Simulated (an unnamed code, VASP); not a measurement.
# One calculation of Ir4Pt3, two programs

```
Ir Pt
1.0
     2.76403    0.00000    0.00000
    -1.38201    2.39372    0.00000
     0.00000    0.00000   15.87084
Ir Pt
4 3
Cartesian
  0.0000 1.5958 5.6937
  1.3820 0.7979 10.1771
  1.3820 0.7979 14.8057
  0.0000 1.5958 1.0652
  0.0000 0.0000 3.3730
  0.0000 0.0000 12.4978
  0.0000 0.0000 7.9354
```

Change from the starting cell: species swapped into the Nb3S4 type (P-3m1, No. 164).

Alike in both runs: task single point; functional PBE; k mesh 6 × 6 × 1; occupations gaussian, width 0.1 eV; no spin polarisation.

```csv
,VASP,unnamed code
version,VASP 6.6.1,unnamed code
potentials or method,"VASP PAW PBE potentials, release 64 (Ir, Pt), cutoff 500 eV","scalar-relativistic, plane waves, PAW"
valence electrons in the cell,66,122
```

|  | VASP | unnamed code | unnamed code less VASP |
| --- | --- | --- | --- |
| gap on the k mesh at the Fermi level (eV) | none | none | - |
| pressure (GPa) | 0.2 | 0.3 | +0.04 |
| traceless stress, the component that is largest in VASP (GPa) | 0.41 | 0.40 | -0.009 |
| rms of the force components (eV/Å) | 0.076 | 0.067 | -0.0088 |

Atom by atom the forces differ by 0.014 eV/Å (rms over components). A gap of «none» marks a metal or a gap that the smearing closes. With one functional, cell and mesh, what is left measures potentials, basis and numerics. VASP's potentials hold 66 valence electrons a cell and the unnamed code's 122, so a difference there can come from the potentials and not from the codes.

The k mesh is coarse, so the values compare programs but aren't converged. Neither program's run includes spin-orbit coupling.

How long it took:

- unnamed code: 3 s of wall time on 1 thread of an Arm Neoverse V2, started by `dft run input.yaml --threads 1 --pin off --max-ram 2560MiB --backend cpu --events-out ev --progress --plain --runs-dir out`.

Each run was timed once on a host shared with other jobs, which can slow it. A time includes anything else that the run computed. The unnamed code was a development build.
